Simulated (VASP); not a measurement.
A run of VASP 6.6.1 is set up as follows.

The input INCAR:

```
SYSTEM = Sr2NbBiO6
  ALGO = Normal
  EDIFF = 1E-6
  ENCUT = 600
  GGA = PE
  GGA_COMPAT = .FALSE.
  ISIF = 2
  ISMEAR = 0
  LASPH = .TRUE.
  LCHARG = .FALSE.
  LREAL = .FALSE.
  LWAVE = .FALSE.
  NBANDS = 53
  NELM = 120
  PREC = Accurate
  SIGMA = 0.01
```

File KPOINTS:

```
k-points
0
G
  4 4 4
  0 0 0
```

File POSCAR:

```
Sr2NbBiO6
1.0
    0.0000000000      4.3020900000      4.3020900000
    4.3020900000      0.0000000000      4.3020900000
    4.3020900000      4.3020900000      0.0000000000
Sr Nb Bi O
2 1 1 6
Direct
    0.2500000000      0.2500000000      0.2500000000
    0.7500000000      0.7500000000      0.7500000000
    0.5000000000      0.5000000000      0.5000000000
    0.0000000000      0.0000000000      0.0000000000
    0.7329500000      0.2670500000      0.2670500000
    0.2670500000      0.7329500000      0.7329500000
    0.2670500000      0.7329500000      0.2670500000
    0.7329500000      0.2670500000      0.7329500000
    0.2670500000      0.2670500000      0.7329500000
    0.7329500000      0.7329500000      0.2670500000
```

Potentials or basis: VASP PAW PBE potentials, release 64 (Sr_sv, Nb_sv, Bi_d, O).

The run is started by

```console
$ cat potpaw_PBE.64/Sr_sv/POTCAR potpaw_PBE.64/Nb_sv/POTCAR potpaw_PBE.64/Bi_d/POTCAR potpaw_PBE.64/O/POTCAR > POTCAR
$ mpirun -np 1 vasp_std > vasp.out
```

(1) Predict the band gap on the k mesh.

(2) Estimate the pressure.

## Answers

(1) 1.84 eV.

(2) -2.0 GPa.

Caveat: spin-orbit coupling is left out, which moves the levels of the heavy elements.

Time and hardware: the PBE single point behind this (10 atoms in its input) took 2.4 min of wall time on one MPI rank of Intel Xeon 8481C. The host was shared with other jobs.
